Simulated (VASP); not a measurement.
## Bi2TeSe2: single point with PBE

Bi2TeSe2:

```
Bi Se Te
1.0
     4.22111   -0.03617   -0.02760
    -2.14188    3.55189    0.05149
    -2.18509    1.29706   10.16550
Bi Se Te
2 2 1
Direct
  0.46447 0.65965 0.18485
  0.61862 0.46419 0.81030
  0.20096 0.80868 0.60987
  0.82797 0.24496 0.36062
  0.01449 0.98314 0.01383
```

| Quantity | Value |
| --- | --- |
| Program | VASP 6.6.1 |
| Task | single point |
| Functional | PBE |
| Potentials or basis | VASP PAW PBE potentials, release 64 (Bi_d, Se, Te) |
| Cutoff | 400 eV |
| k mesh | 4 × 4 × 2 |
| Occupations | methfessel-paxton, width 0.0895 eV |
| Spin | no spin polarisation |

* Pressure: 3.1 GPa
* Largest force: 3.431 eV/Å
* Band gap on the k mesh: 0.41 eV (least direct gap 0.55 eV)

Forces on the atoms (eV/Å):
```
Bi  -0.616 -0.467  3.342
Bi   0.161 -0.460 -2.954
Se  -0.016  0.030  2.025
Se   0.056 -0.243 -0.842
Te   0.416  1.140 -1.571
```

Stress tensor (GPa, compression positive):
```
 4.40  1.35 -1.20
 1.35  4.46 -0.81
-1.20 -0.81  0.44
```

Levels at points of the mesh, in eV from the valence-band top:
| k point | band 22 | band 23 | band 24 | band 25 | band 26 | band 27 |
| --- | --- | --- | --- | --- | --- | --- |
| (0.00, 0.00, 0.00) | -0.69 | -0.24 | 0.00 | 0.55 | 1.13 | 1.15 |
| (0.50, 0.00, 0.00) | -2.04 | -0.74 | -0.47 | 0.67 | 1.11 | 1.87 |
| (0.00, 0.50, 0.00) | -2.20 | -0.90 | -0.66 | 0.55 | 0.83 | 1.84 |
| (0.50, 0.50, 0.00) | -1.33 | -1.13 | -0.92 | 0.52 | 1.67 | 1.87 |
| (0.00, 0.00, 0.50) | -0.83 | -0.66 | -0.26 | 1.16 | 1.31 | 1.44 |
| (0.50, 0.00, 0.50) | -1.46 | -1.32 | -0.93 | 0.61 | 1.50 | 1.83 |
| (0.00, 0.50, 0.50) | -1.71 | -1.54 | -1.07 | 0.41 | 1.40 | 1.70 |
| (0.50, 0.50, 0.50) | -1.89 | -0.61 | -0.41 | 0.80 | 1.25 | 1.98 |

Run time: 69 s on 1 thread of Intel Xeon 8481C (shared host), peak memory 0.25 GiB.

Caveat: the k points lie up to 0.44 Å⁻¹ apart; spin-orbit coupling is left out, which moves the levels of the heavy elements; forces of over 1 eV/Å act on the atoms, so gaps and moduli don't describe the material at rest. A k mesh can miss the band edges.
